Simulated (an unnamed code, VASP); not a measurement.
**Ca2Al2O: VASP beside the unnamed code**

```
CELL_PARAMETERS angstrom
4.43341 0.00000 0.00000
0.00000 4.43341 0.00000
0.00000 0.00000 6.55265
ATOMIC_POSITIONS crystal
Ca 0.50000 0.00000 0.27488
Ca 0.00000 0.50000 0.27488
Al 0.50000 0.00000 0.77491
Al 0.00000 0.50000 0.77491
O 0.50000 0.50000 0.27483
```

Alike in both runs: functional PBE; k mesh 4 × 4 × 4; occupations gaussian, width 0.1 eV; no spin polarisation.

The unnamed code relaxed the structure, and its values are those at the end. VASP's run is a single point on that final structure, the one shown.

|  | VASP | unnamed code |
| --- | --- | --- |
| version | VASP 6.6.1 | unnamed code |
| potentials or method | VASP PAW PBE potentials, release 64 (Ca_sv, Al, O) | scalar-relativistic, plane waves, PAW |
| plane-wave cutoff (eV) | 520 | 420 |
| valence electrons in the cell | 32 | 32 |

|  | VASP | unnamed code | unnamed code less VASP |
| --- | --- | --- | --- |
| gap on the k mesh at the Fermi level (eV) | none | none | - |
| pressure (GPa) | 0.2 | 0.0 | -0.19 |

A gap of «none» marks a metal or a gap that the smearing closes.

How long it took:

- unnamed code: 76 s of wall time on 1 thread of an Intel Xeon at 2.5 GHz (Skylake/Cascade Lake), started by `dft run input.yaml --threads 1 --pin off --max-ram 2560MiB --backend cpu --events-out ev --progress --plain --runs-dir out`.

Each run was timed once on a shared host, so it is rough. The unnamed code's time covers its whole relaxation, of 8 steps. The unnamed code was a development build. These times show the scale of the cost.
